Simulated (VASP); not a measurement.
Y2TaN3: single point with PBE

The system is Y2TaN3.

```
Y Ta N
1.0
     3.92528    0.00000    0.00000
     0.00000    3.92528    0.00000
     0.00000    0.00000    8.33828
Y Ta N
2 1 3
Direct
  0.00000 0.00000 0.00000
  0.50000 0.50000 0.50000
  0.00000 0.00000 0.50000
  0.00000 0.00000 0.72830
  0.00000 0.00000 0.27170
  0.50000 0.50000 0.00000
```

```
Program                 : VASP 6.6.1
Task                    : single point
Functional              : PBE
Potentials or basis     : VASP PAW PBE potentials, release 64 (Y_sv, Ta_pv, N)
Cutoff                  : 520 eV
k mesh                  : 10 × 10 × 6
Occupations             : gaussian, width 0.1 eV
Spin                    : collinear spin
Starting moments        : [0.0, 0.0, 0.0, -0.15, -0.15, 1.17] μB
Dipole correction       : no
k mesh for the DOS      : 15 × 15 × 9
Occupations for the DOS : tetrahedron
Further INCAR settings  : ALGO = Normal; EDIFF = 1e-06
```

| Item | Value |
| --- | --- |
| Net moment | 0.00 μB per cell |
| Valence electrons inside the program's atomic spheres | Y 9.39, 9.78; Ta 9.29; N 3.60, 3.40 (each value once) |

Levels at points of the mesh, in eV from the Fermi level:
Spin up:
| k point | band 20 | band 21 | band 22 | band 23 | band 24 | band 25 | band 26 | band 27 | band 28 |
| --- | --- | --- | --- | --- | --- | --- | --- | --- | --- |
| (0.00, 0.00, 0.00) | -1.47 | -0.53 | -0.53 | -0.47 | 0.27 | 0.27 | 0.32 | 2.44 | 2.52 |
Spin down:
| k point | band 21 | band 22 | band 23 | band 24 | band 25 | band 26 | band 27 | band 28 |
| --- | --- | --- | --- | --- | --- | --- | --- | --- |
| (0.00, 0.00, 0.00) | -0.53 | -0.53 | -0.47 | 0.27 | 0.27 | 0.31 | 2.44 | 2.52 |

Wall time 26 min on 4 MPI ranks on Oxide Virtual Turin-like Processor (shared host), peak memory 1 GiB a rank.

Caveat: spin-orbit coupling is left out, which moves the levels of the heavy elements.
